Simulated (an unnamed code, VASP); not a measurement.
Zr2Si3: VASP beside the unnamed code

Contents of INCAR:

```
PREC = Accurate
ENCUT = 520
EDIFF = 1E-6
ISMEAR = 0
SIGMA = 0.1
LREAL = False
LASPH = True
NELM = 100
ALGO = Normal
ISIF = 2
LWAVE = False
LCHARG = False
GGA = PE
NBANDS = 26
```

The input KPOINTS:

```
Automatic mesh
0
Gamma
  10 10 6
```

The input POSCAR:

```
Zr2Si3
1.0
    3.7318569988      0.0000000000      0.0000000000
    0.0000000000      3.7318569988      0.0000000000
    0.0000000000      0.0000000000      6.5790575762
Zr Si
2 3
Direct
    0.5000000000      0.0000000000      0.3474112059
    0.0000000000      0.5000000000      0.6525887941
    0.0000000000      0.5000000000      0.2315735634
    0.5000000000      0.0000000000      0.7684264366
    0.5000000000      0.5000000000      0.0000000000
```

Input for the unnamed code:

```yaml
crystal:
  lattice:
    - [3.7318569988, 0.0, 0.0]
    - [0.0, 3.7318569988, 0.0]
    - [0.0, 0.0, 6.5790575762]
  atoms:
    - { symbol: Zr, position: [0.5, 0.0, 0.3474112059] }
    - { symbol: Zr, position: [0.0, 0.5, 0.6525887941] }
    - { symbol: Si, position: [0.0, 0.5, 0.2315735634] }
    - { symbol: Si, position: [0.5, 0.0, 0.7684264366] }
    - { symbol: Si, position: [0.5, 0.5, 0.0] }
basis:
  ecutwfc: 420
kpoints:
  mp_grid: { grid: [10, 10, 6] }
  band_path:
    path:
      - [[0.0, 0.0, 0.0], [0.0, 0.5, 0.0], [0.5, 0.5, 0.0], [0.0, 0.0, 0.0], [0.0, 0.0, 0.5], [0.0, 0.5, 0.5], [0.5, 0.5, 0.5], [0.0, 0.0, 0.5]]
      - [[0.0, 0.5, 0.0], [0.0, 0.5, 0.5]]
      - [[0.5, 0.5, 0.0], [0.5, 0.5, 0.5]]
    npoints: 14
hamiltonian:
  xc: pbe
scf:
  occupations: { method: gaussian, width: 0.1 }
  n_extra_bands: 12
output:
  forces: true
  stress: true
  eigenvalues: true
  populations: true
  dos: { projected: true, de: 0.02, nscf_kmesh: { grid: [12, 12, 8] } }
  bader: true
```

Alike in both runs: task single point; functional PBE; k mesh 10 × 10 × 6; occupations gaussian, width 0.1 eV; no spin polarisation.

```csv
,VASP,unnamed code
version,VASP 6.6.1,unnamed code
potentials or method,"VASP PAW PBE potentials, release 64 (Zr_sv, Si)","scalar-relativistic, plane waves, PAW"
plane-wave cutoff (eV),520,420
valence electrons in the cell,36,36
```

```tsv
	VASP	unnamed code	unnamed code less VASP
gap on the k mesh at the Fermi level (eV)	none	none	-
pressure (GPa)	0.0	0.0	-0.01
rms of the force components (eV/Å)	0.003	0.003	-0.0007
```

Atom by atom the forces differ by 0.005 eV/Å (rms over components). A gap of «none» marks a metal or a gap that the smearing closes.

Cost of the runs:

- unnamed code: 182 s of wall time on 1 thread of an Intel Xeon at 2.5 GHz (Skylake/Cascade Lake), started by `dft run input.yaml --threads 1 --pin off --max-ram 2560MiB --backend cpu --events-out ev --progress --plain --runs-dir out`.

Each time is that of a single run on a host shared with other jobs, which can slow it. A run may also have computed things that aren't shown. The unnamed code was a development build.
